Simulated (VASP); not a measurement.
Runs of VASP 6.6.1 on Ti3In. The structure is that of space group Fm-3m (No. 225), or close to it. The cells are those of the table. 

```csv
level,potentials or basis,cell,cutoff (eV),gap on the mesh (eV),pressure (GPa)
r2SCAN,"VASP PAW PBE potentials, release 64 (In_d, Ti_sv)","a = 4.697 Å, angles 60.0°, 4 atoms",550,none,(a)
LDA,"VASP PAW LDA potentials, release 64 (In_d, Ti_sv)","a = 4.697 Å, angles 60.0°, 4 atoms",500,none,-9.0
PBEsol,"VASP PAW PBE potentials, release 64 (In_d, Ti_sv)","a = 4.758 Å, angles 60.0°, 4 atoms",500,none,-8.8
PBEsol,"VASP PAW PBE potentials, release 64 (In_d, Ti_sv)","a = 4.665 Å, angles 60.0°, 4 atoms",500,none,(b)
PBEsol,"VASP PAW PBE potentials, release 64 (In_d, Ti_sv)","a = 4.728 Å, angles 60.0°, 4 atoms",500,none,-7.2
```

Alike in all rows: task single point; no spin polarisation; k mesh 7 × 7 × 7; smearing fermi-dirac 0.05 eV.

Fill in the values left out.

(a) -1.9; (b) -3.5.

Caveats: spin-orbit coupling is left out, which moves the levels of the heavy elements; the PAW data sets were made with another functional, which shifts forces and pressure a little (at least some runs); the cell stands under tension (at least some runs).

A k mesh can miss the band edges, and the runs leave out spin-orbit coupling on In.

A gap of «none» marks levels without a gap at the run's occupations.

Wall time of the runs with 4 atoms in the input: LDA single point, 69 s on one MPI rank of Intel Xeon Platinum 8259CL (Skylake/Cascade Lake); PBEsol single point (3 runs), 69 to 79 s each on one MPI rank of AMD EPYC 7R13 (Zen 3); r2SCAN single point, 5.1 min on one MPI rank of Intel Xeon Platinum 8259CL (Skylake/Cascade Lake). The times give a sense of scale, and aren't a controlled comparison. The hosts were shared with other jobs.
